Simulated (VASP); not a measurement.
**BaY2OsO5: single point with PBE**

Crystal: BaY2OsO5.

```
Ba Y Os O
1.0
     0.03835    5.81066    0.01612
     3.79417    0.02503    0.04283
     1.85179    2.90200   -5.73252
Ba Y Os O
1 2 1 5
Direct
  0.53027 0.02997 0.98384
  0.19702 0.22149 0.57817
  0.77791 0.79693 0.40063
  0.99796 0.52349 0.00025
  0.36144 0.64798 0.69582
  0.88833 0.68136 0.69937
  0.59813 0.31423 0.29714
  0.09164 0.37800 0.28002
  0.07454 0.03619 0.96526
```

| Item | Value |
| --- | --- |
| Program | VASP 6.6.1 |
| Task | single point |
| Functional | PBE |
| Potentials or basis | VASP PAW PBE potentials, release 64 (Ba_sv, Y_sv, Os, O) |
| Cutoff | 520 eV |
| k mesh | 3 × 4 × 3 |
| Occupations | fermi-dirac, width 0.1 eV |
| Spin | no spin polarisation |

| Quantity | Value |
| --- | --- |
| Pressure | 4.1 GPa |
| Largest force | 1.984 eV/Å |
| Band gap on the k mesh | 0.08 eV (least direct gap 0.63 eV) |

Forces on the atoms (eV/Å):
```
Ba   0.012 -0.766 -0.062
Y   -0.099 -0.069 -0.107
Y   -0.014  0.716  0.174
Os  -1.033 -1.694 -0.020
O    0.405  0.321  0.327
O   -0.193  0.522 -0.076
O    0.584  0.852  0.305
O   -0.073 -0.308 -0.208
O    0.410  0.426 -0.333
```

Stress tensor (GPa, compression positive):
```
14.46  0.10  0.62
 0.10 -0.57 -0.19
 0.62 -0.19 -1.59
```

Levels at points of the mesh, in eV from the valence-band top:
```csv
k point,band 33,band 34,band 35,band 36,band 37,band 38
"(0.00, 0.00, 0.00)",-2.38,-1.81,-1.30,0.14,0.77,1.11
"(0.00, 0.50, 0.00)",-1.74,-0.82,-0.16,0.51,0.94,1.75
```

Wall time 2.8 min on 1 thread of Intel Xeon 8481C (shared host), peak memory 0.32 GiB.

Caveat: the k points lie up to 0.43 Å⁻¹ apart; spin-orbit coupling is left out, which moves the levels of the heavy elements; forces of over 1 eV/Å act on the atoms, so gaps and moduli don't describe the material at rest. A k mesh can miss the band edges.
